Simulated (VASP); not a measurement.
# Ti12H (a cell with a defect) in VASP: single point with PBE+D3(BJ)

Aim: the single point of Ti12H (a cell with a defect) with PBE+D3(BJ).

Program: VASP 6.6.1. These are calculated values, not measurements. Logs are shortened: lines on timing, memory, paths and dates and some standing lists are left out, and cuts for length are marked.

### Step 1. The cell of the first run

The cell holds a defect, 13 atoms: a = 5.900 Å, b = 8.850 Å, c = 4.685 Å, α = 90.00°, β = 90.00°, γ = 120.00°.

### Step 2. Single point, PBE+D3(BJ)

Contents of INCAR:

```
SYSTEM = Ti12H
PREC = Accurate
ENCUT = 520
EDIFF = 1E-7
ISMEAR = 0
SIGMA = 0.05
LREAL = .False.
LASPH = .True.
NELM = 60
ALGO = Normal
ISIF = 2
LWAVE = .False.
LCHARG = .False.
GGA = PE
IVDW = 12
NBANDS = 84
```

Contents of KPOINTS:

```
regular mesh
0
Gamma
  3 2 4
  0 0 0
```

Contents of POSCAR:

```
Ti12H
1.0
    5.9000000000      0.0000000000      0.0000000000
   -4.4250000000      7.6643250000      0.0000000000
    0.0000000000      0.0000000000      4.6846000000
Ti H
12 1
Direct
    0.0019582377      0.0021694017     -0.0068859668
    0.1644493913      0.2182746687      0.4981872518
    0.0110379290      0.3286731708     -0.0037518678
    0.1717878263      0.5589021864      0.5044264185
    0.0061139014      0.6763050888     -0.0008137301
    0.1664805040      0.8909405590      0.4987689451
    0.4983994963     -0.0011073382     -0.0019472314
    0.6650497527      0.2170814781      0.5041337574
    0.4866818451      0.3278476578     -0.0018178713
    0.6600500196      0.5573333594      0.5069011228
    0.5024522888      0.6698631647      0.0022845067
    0.6662828383      0.8885685302      0.5018831917
    0.8313890468      0.4446258477      0.3744868292
```

Potentials or basis: VASP PAW PBE potentials, release 64 (Ti_sv, H).

On the command line:

```sh
> cat potpaw_PBE.64/Ti_sv/POTCAR potpaw_PBE.64/H/POTCAR > POTCAR
> mpirun -np 1 vasp_std > vasp.out
```

OUTCAR:

```text
SYSTEM = Ti12H
   PREC = Accurate
   ENCUT = 520
   EDIFF = 1E-7
   ISMEAR = 0
   LREAL = .False.
   LASPH = .True.
   NELM = 60
   ISIF = 2
   GGA = PE
   IVDW = 12
 IVDW          = 12

 ion  position               nearest neighbor table
   1  0.002  0.002  0.993-   2 2.85   3 2.86   6 2.87  12 2.87   9 2.87   2 2.89   5 2.90   6 2.91

   2  0.164  0.218  0.498-   3 2.85   1 2.85   3 2.86   9 2.86   9 2.86   1 2.89   6 2.90
   3  0.011  0.329  0.996-   9 2.81   2 2.85   2 2.86   1 2.86   4 2.90   8 2.91
   4  0.172  0.559  0.504-  13 1.84  11 2.88  10 2.89  11 2.90   5 2.90   3 2.90  12 2.92
   5  0.006  0.676  0.999-   6 2.86   6 2.86   7 2.88   1 2.90   4 2.90  10 2.91
   6  0.166  0.891  0.499-   5 2.86   5 2.86   1 2.87   7 2.89   7 2.89   2 2.90   1 2.91   8 2.91

   7  0.498  0.999  0.998-   8 2.85   5 2.88  12 2.88   6 2.89   6 2.89   8 2.90  12 2.91
   8  0.665  0.217  0.504-  13 1.85   7 2.85   7 2.90   3 2.91   9 2.91  12 2.91   6 2.91
   9  0.487  0.328  0.998-   3 2.81   2 2.86   2 2.86   1 2.87  10 2.90   8 2.91
  10  0.660  0.557  0.507-  13 1.85  11 2.86   4 2.89  11 2.89   9 2.90   5 2.91  12 2.91
  11  0.502  0.670  0.002-  10 2.86  12 2.88   4 2.88  12 2.88  10 2.89   4 2.90
  12  0.666  0.889  0.502-   1 2.87  11 2.88   7 2.88  11 2.88   7 2.91   8 2.91  10 2.91   4 2.92

  13  0.831  0.445  0.374-   4 1.84  10 1.85   8 1.85

  LATTYP: Found a simple monoclinic cell.
 ALAT       =     5.9000000000
 B/A-ratio  =     0.7940000000
 C/A-ratio  =     1.3228756849
 COS(beta)  =    -0.1889822323

  Lattice vectors:

 A1 = (   5.9000000000,   0.0000000000,   0.0000000000)
 A2 = (   0.0000000000,   0.0000000000,   4.6846000000)
 A3 = (  -1.4750000000,  -7.6643250000,   0.0000000000)

Analysis of symmetry for initial positions (statically):
=====================================================================
 Subroutine PRICEL returns:
 Original cell was already a primitive cell.

 Routine SETGRP: Setting up the symmetry group for a
 simple monoclinic supercell.

 Subroutine GETGRP returns: Found  1 space group operations
 (whereof  1 operations were pure point group operations)
 out of a pool of  4 trial point group operations.

The static configuration has the point symmetry C_1 .

Analysis of symmetry for dynamics (positions and initial velocities):
=====================================================================
 Subroutine PRICEL returns:
 Original cell was already a primitive cell.

 Routine SETGRP: Setting up the symmetry group for a
 simple monoclinic supercell.

 Subroutine GETGRP returns: Found  1 space group operations
 (whereof  1 operations were pure point group operations)
 out of a pool of  4 trial point group operations.

The dynamic configuration has the point symmetry C_1 .

 Subroutine INISYM returns: Found  1 space group operations
 (whereof  1 operations are pure point group operations),
 and found     1 'primitive' translations

----------------------------------------------------------------------------------------

                                     Primitive cell

  volume of cell :     211.8354

  direct lattice vectors                    reciprocal lattice vectors
     5.900000000  0.000000000  0.000000000     0.169491525  0.097855976  0.000000000
    -4.425000000  7.664325000  0.000000000     0.000000000  0.130474634  0.000000000
     0.000000000  0.000000000  4.684600000     0.000000000  0.000000000  0.213465397

  length of vectors
     5.900000000  8.850000153  4.684600000     0.195711955  0.130474634  0.213465397

  position of ions in fractional coordinates (direct lattice)
     0.001958238  0.002169402  0.993114033
     0.164449391  0.218274669  0.498187252
     0.011037929  0.328673171  0.996248132
     0.171787826  0.558902186  0.504426419
     0.006113901  0.676305089  0.999186270
     0.166480504  0.890940559  0.498768945
     0.498399496  0.998892662  0.998052769
     0.665049753  0.217081478  0.504133757
     0.486681845  0.327847658  0.998182129
     0.660050020  0.557333359  0.506901123
     0.502452289  0.669863165  0.002284507
     0.666282838  0.888568530  0.501883192
     0.831389047  0.444625848  0.374486829

[... 52 lines left out ...]
|     Results are often still useful ...                                      |
|                                                                             |
 -----------------------------------------------------------------------------

 Subroutine IBZKPT returns following result:
 ===========================================

 Found     14 irreducible k-points:

 Following reciprocal coordinates:
            Coordinates               Weight
  0.000000  0.000000  0.000000      1.000000
  0.333333 -0.000000  0.000000      2.000000
  0.000000  0.500000  0.000000      1.000000
  0.333333  0.500000  0.000000      2.000000
  0.000000  0.000000  0.250000      2.000000
  0.333333 -0.000000  0.250000      2.000000
 -0.333333  0.000000  0.250000      2.000000
  0.000000  0.500000  0.250000      2.000000
  0.333333  0.500000  0.250000      2.000000
 -0.333333  0.500000  0.250000      2.000000
  0.000000  0.000000  0.500000      1.000000
  0.333333 -0.000000  0.500000      2.000000
  0.000000  0.500000  0.500000      1.000000
  0.333333  0.500000  0.500000      2.000000
   k-points           NKPTS =     14   k-points in BZ     NKDIM =     14   number of bands    NBANDS=     84
   number of dos      NEDOS =    301   number of ions     NIONS =     13
   total plane-waves  NPLWV = 120960
   dimension x,y,z NGX =    48 NGY =   70 NGZ =   36
   dimension x,y,z NGXF=    96 NGYF=  140 NGZF=   72
   ions per type =              12   1
   NGX,Y,Z   is equivalent  to a cutoff of  13.53, 13.15, 12.78 a.u.
   NGXF,Y,Z  is equivalent  to a cutoff of  27.05, 26.30, 25.55 a.u.
 SYSTEM =  Ti12H
   PREC   = accura    normal or accurate (medium, high low for compatibility)
   ISTART =      0    job   : 0-new  1-cont  2-samecut
   ICHARG =      2    charge: 1-file 2-atom 10-const
   ISPIN  =      1    spin polarized calculation?
   LNONCOLLINEAR =      F non collinear calculations
   LSORBIT =      F    spin-orbit coupling
   LASPH  =      T    aspherical Exc in radial PAW
   ENCUT  =  520.0 eV  38.22 Ry    6.18 a.u.  10.97 16.46  8.71*2*pi/ulx,y,z
   NELM   =     60;   NELMIN=  2; NELMDL= -5     # of ELM steps
   EDIFF  = 0.1E-06   stopping-criterion for ELM
   LREAL  =      F    real-space projection
   EDIFFG = 0.1E-05   stopping-criterion for IOM
   NSW    =      0    number of steps for IOM
   IBRION =     -1    ionic relax: 0-MD 1-quasi-New 2-CG
   NFREE  =      0    steps in history (QN), initial steepest desc. (CG)
   ISIF   =      2    stress and relaxation
   ISYM   =      2    0-nonsym 1-usesym 2-fastsym
   POTIM  = 0.5000    time-step for ionic-motion
   TEBEG  =    0.0;   TEEND  =   0.0 temperature during run
   PSTRESS=    0.0 pullay stress
   NELECT =     145.0000    total number of electrons
   NUPDOWN=      -1.0000    fix difference up-down
   EMIN   =  10.00;   EMAX   =-10.00  energy-range for DOS
   EFERMI =   0.00;   METHOD = LEGACY
   ISMEAR =     0;   SIGMA  =   0.05  broadening in eV -4-tet -1-fermi 0-gaus
   EFERMI_NEDOS =   21; number of points for ismear=-14 and -15
   IALGO  =     38    algorithm
   IMIX   =      4    mixing-type and parameters
     AMIX     =   0.40;   BMIX     =  1.00
     AMIX_MAG =   1.60;   BMIX_MAG =  1.00
  volume/ion in A,a.u.               =      16.30       109.96
  Fermi-wavevector in a.u.,A,eV,Ry     =   1.442773  2.726446 28.321806  2.081594
  Thomas-Fermi vector in A             =   2.561256
   LORBIT       =      0    0 simple, 1 ext, 2 COOP (PROOUT), +10 PAW based schemes
   GGA     = PE    functional components
   LHFCALC =     F    Hartree Fock is set to
   AEXX    =    0.0000 exact exchange contribution
   IVDW    =    12    specifies the selected vdW correction
   LEPSILON=     F    determine dielectric tensor
   LRPA    =     F    only Hartree local field effects (RPA)
 non-spin polarized calculation
 Gauss-broadening in eV      SIGMA  =   0.05
  energy-cutoff  :      520.00
  volume of cell :      211.84
 maximum number of plane-waves:      5706
 NGX is ok and might be reduce to    48

 number of electron     145.0000003 magnetization

 Free energy of the ion-electron system (eV)
  ---------------------------------------------------
  ext. energy  EPLUGINS =         0.00000000
  ---------------------------------------------------
  free energy    TOTEN  =       -97.44918280 eV

  energy without entropy =      -97.43409602  energy(sigma->0) =      -97.44163941

 E-fermi :   8.2615     XC(G=0): -11.4690

 val. band max:        8.2543285542   @ k =  -0.3333   0.0000   0.2500
 cond. band min:       8.2747616453   @ k =   0.0000   0.0000   0.5000
 fundamental gap:      0.0204330911
 Fermi energy:         8.2614510908

 k-point     1 :       0.0000    0.0000    0.0000
  band No.  band energies     occupation
      1     -48.6356      2.00000
      2     -48.5887      2.00000
      3     -48.5479      2.00000
      4     -48.5387      2.00000
      5     -48.5148      2.00000
      6     -48.4991      2.00000
[... 1207 lines left out ...]
     83       8.7279      0.00000
     84       8.7699      0.00000

------------------------ aborting loop because EDIFF is reached ----------------------------------------

 Edisp (eV)   -7.28580

 E8    (eV) :    -3.4274

  FORCE on cell =-STRESS in cart. coord.  units (eV):
  Direction    XX          YY          ZZ          XY          YZ          ZX
  --------------------------------------------------------------------------------------
  -------------------------------------------------------------------------------------
  Total      -8.45122    -7.78774    -7.79763    -0.11486     0.02182    -0.14279
  in kB     -63.91922   -58.90112   -58.97593    -0.86875     0.16500    -1.07994
  external pressure =      -60.60 kB  Pullay stress =        0.00 kB

 VOLUME and BASIS-vectors are now :
 -----------------------------------------------------------------------------
  energy-cutoff  :      520.00
  volume of cell :      211.84
      direct lattice vectors                 reciprocal lattice vectors
     5.900000000  0.000000000  0.000000000     0.169491525  0.097855976  0.000000000
    -4.425000000  7.664325000  0.000000000     0.000000000  0.130474634  0.000000000
     0.000000000  0.000000000  4.684600000     0.000000000  0.000000000  0.213465397

 POSITION                                       TOTAL-FORCE (eV/Angst)
 -----------------------------------------------------------------------------------
      0.00195      0.01663      4.65234         0.002868     -0.005067      0.021841
      0.00439      1.67293      2.33381         0.004391      0.000044      0.038183
     -1.38925      2.51906      4.66702        -0.006649      0.007249      0.033088
     -1.45959      4.28361      2.36304         0.031605      0.016118      0.117951
     -2.95658      5.18342      4.68079         0.001884     -0.025266      0.048133
     -2.96018      6.82846      2.33653         0.001411     -0.000989      0.051337
     -1.47954      7.65584      4.67548         0.005874      0.003942      0.036755
      2.96321      1.66378      2.36166        -0.005736      0.009704      0.074467
      1.42070      2.51273      4.67608        -0.004300     -0.003266      0.004863
      1.42810      4.27158      2.37463         0.001115      0.003064      0.096424
      0.00032      5.13405      0.01070        -0.002112      0.000775      0.070302
     -0.00085      6.81028      2.35112        -0.003092      0.001982      0.070934
      2.93773      3.40776      1.75432        -0.027259     -0.008288     -0.664279
 -----------------------------------------------------------------------------------
    total drift:                               -0.000035     -0.000102     -0.000103

  FREE ENERGIE OF THE ION-ELECTRON SYSTEM (eV)
  ---------------------------------------------------
  free  energy   TOTEN  =      -104.7349850135 eV

  energy  without entropy=     -104.7198982335  energy(sigma->0) =     -104.72744162
```

Run time: 13 min. Hardware: 1 thread of Intel Xeon 8481C, shared host; peak memory 0.44 GiB.

What came out:

| Property | Result |
| --- | --- |
| Free energy | -104.7350 eV |
| Pressure | -6.1 GPa |
| Largest force | 0.665 eV/Å |
| Band gap on the k mesh | zero (an odd number of electrons rules out a gap without spin polarisation) |
| Dispersion energy per atom | -0.560 eV |

Forces in eV/Å, atoms in the order of the input:
```
Ti   0.003 -0.005  0.022
Ti   0.004  0.000  0.038
Ti  -0.007  0.007  0.033
Ti   0.032  0.016  0.118
Ti   0.002 -0.025  0.048
Ti   0.001 -0.001  0.051
Ti   0.006  0.004  0.037
Ti  -0.006  0.010  0.074
Ti  -0.004 -0.003  0.005
Ti   0.001  0.003  0.096
Ti  -0.002  0.001  0.070
Ti  -0.003  0.002  0.071
H   -0.027 -0.008 -0.664
```

Stress tensor (GPa, compression positive):
```
-6.39 -0.09 -0.11
-0.09 -5.89  0.02
-0.11  0.02 -5.90
```

Caveat: the k points lie up to 0.41 Å⁻¹ apart, too coarse for converged energies and pressures of a metal.

The gap in the log of VASP goes by the Fermi energy; the results here count the filled bands.